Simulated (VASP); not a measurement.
Wanted: the native input for a VASP 6.6.1 run.

| Item | Value |
| --- | --- |
| Task | single point |
| Functional | PBEsol |
| Potentials or basis | VASP PAW PBE potentials, release 64 (I, Ag) |
| Cutoff | 500 eV |
| k mesh | 7 × 7 × 4 |
| Occupations | fermi-dirac, width 0.05 eV |
| Spin | no spin polarisation |
| Dipole correction | no |
| Further INCAR settings | ALGO = Normal; EDIFF = 1e-06; NBANDS = 26 |

The structure of AgI lies in POSCAR:

```
AgI
1.0
    4.5552302596      0.0000000000      0.0000000000
   -2.2776151298      3.9449451249      0.0000000000
    0.0000000000      0.0000000000      7.4697068461
I Ag
2 2
Direct
    0.3333333333      0.6666666667      0.5018280637
    0.6666666667      0.3333333333      0.0018280637
    0.3333333333      0.6666666667      0.1281719363
    0.6666666667      0.3333333333      0.6281719363
```

One way to write it, as run:

INCAR

```
SYSTEM = AgI
PREC = Accurate
ENCUT = 500
EDIFF = 1E-6
ISMEAR = -1
SIGMA = 0.05
LREAL = .False.
LASPH = .True.
NELM = 120
ALGO = Normal
ISIF = 2
LWAVE = .False.
LCHARG = .False.
GGA = PS
NBANDS = 26
GGA_COMPAT = .False.
```

KPOINTS

```
regular mesh
0
Gamma
  7 7 4
  0 0 0
```

Potentials or basis: VASP PAW PBE potentials, release 64 (I, Ag).

Command:

```console
$ cat potpaw_PBE.64/I/POTCAR potpaw_PBE.64/Ag/POTCAR > POTCAR
$ mpirun -np 1 vasp_std > vasp.out
```

It gave:

* Pressure: -0.1 GPa
* Largest force: 0.008 eV/Å
* Band gap on the k mesh: 1.23 eV

Caveat: the PAW data sets were made with another functional, which shifts forces and pressure a little; spin-orbit coupling is left out, which moves the levels of the heavy elements.

It took 2.6 min on 1 thread of AMD EPYC 7R43 64-Core Processor (Zen 3), on a shared host, peak memory 0.24 GiB.
